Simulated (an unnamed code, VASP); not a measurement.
# One calculation of GaN, two programs

```
Ga N
1.0
     0.88115    2.76932    2.76932
     2.76932    0.88115    2.76932
     2.76932    2.76932    0.88115
Ga N
1 1
Direct
  0.00000 0.00000 0.00000
  0.75000 0.75000 0.75000
```

Alike in both runs: task single point; functional PBE; k mesh 12 × 12 × 12; occupations gaussian, width 0.05 eV; no spin polarisation.

```csv
,VASP,unnamed code
version,VASP 6.6.1,unnamed code
potentials or method,"VASP PAW PBE potentials, release 64 (Ga_d, N), cutoff 520 eV","scalar-relativistic, plane waves, PAW"
valence electrons in the cell,18,18
```

VASP gave:

```
gap on the k mesh at the Fermi level (eV) : none
rms of the force components (eV/Å)        : 0.771
```

**Question.** Which values does the unnamed code return?

**Answer.** gap on the k mesh at the Fermi level (eV): none; rms of the force components (eV/Å): 0.795.

Atom by atom the forces differ by 0.023 eV/Å (rms over components). A gap of «none» marks a metal or a gap that the smearing closes. The functional is the same, so the differences come from potentials, cutoffs and numerics.

How long it took:

- unnamed code: 9.1 s of wall time on 1 thread of an Arm Neoverse V1, started by `dft run input.yaml --threads 1 --pin off --max-ram 2560MiB --backend cpu --events-out ev --progress --plain --runs-dir out`.

Each run was timed once on a host shared with other jobs, which can slow it. A run may also have computed things that aren't shown. The unnamed code was a development build.
